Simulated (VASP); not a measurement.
A run of VASP 6.6.1 is set up as follows.

INCAR

```
SYSTEM = TaSe2
ALGO = Normal ; DIPOL = 0.5 0.5 0.500
EDIFF = 1E-6 ; ENCUT = 400
GGA = PE ; GGA_COMPAT = .FALSE.
IDIPOL = 3 ; ISIF = 2
ISMEAR = 0 ; LASPH = .TRUE.
LCHARG = .FALSE. ; LDIPOL = .TRUE.
LREAL = .FALSE. ; LWAVE = .FALSE.
NBANDS = 18 ; NELM = 120
NELMDL = -8 ; PREC = Accurate
SIGMA = 0.05
```

Contents of KPOINTS:

```
k-points
0
G
  12 12 1
  0 0 0
```

File POSCAR:

```
TaSe2
1.0
    3.4741009290      0.0000000000      0.0000000000
   -1.7370504650      3.0086596600      0.0000000000
    0.0000000000      0.0000000000     26.6623892200
Se Ta
2 1
Direct
    0.3333333300      0.6666666600      0.4375300806
    0.3333333300      0.6666666600      0.5624699194
    0.6666666700      0.3333333400      0.5000000000
```

Potentials or basis: VASP PAW PBE potentials, release 64 (Se, Ta_pv).

Run with:

```bash
$ cat potpaw_PBE.64/Se/POTCAR potpaw_PBE.64/Ta_pv/POTCAR > POTCAR
$ mpirun -np 1 vasp_std > vasp.out
```

Q: Estimate the largest force.

A: 0.179 eV/Å.

Forces in eV/Å, atoms in the order of the input:
```
Se   0.000  0.000 -0.179
Se   0.000  0.000  0.179
Ta   0.000  0.000  0.000
```

Timing: the PBE single point behind this (3 atoms in its input) took 2.3 min (wall time) on one MPI rank of Intel Xeon Platinum 8259CL (Skylake/Cascade Lake). The host was shared with other jobs, which can slow a run.
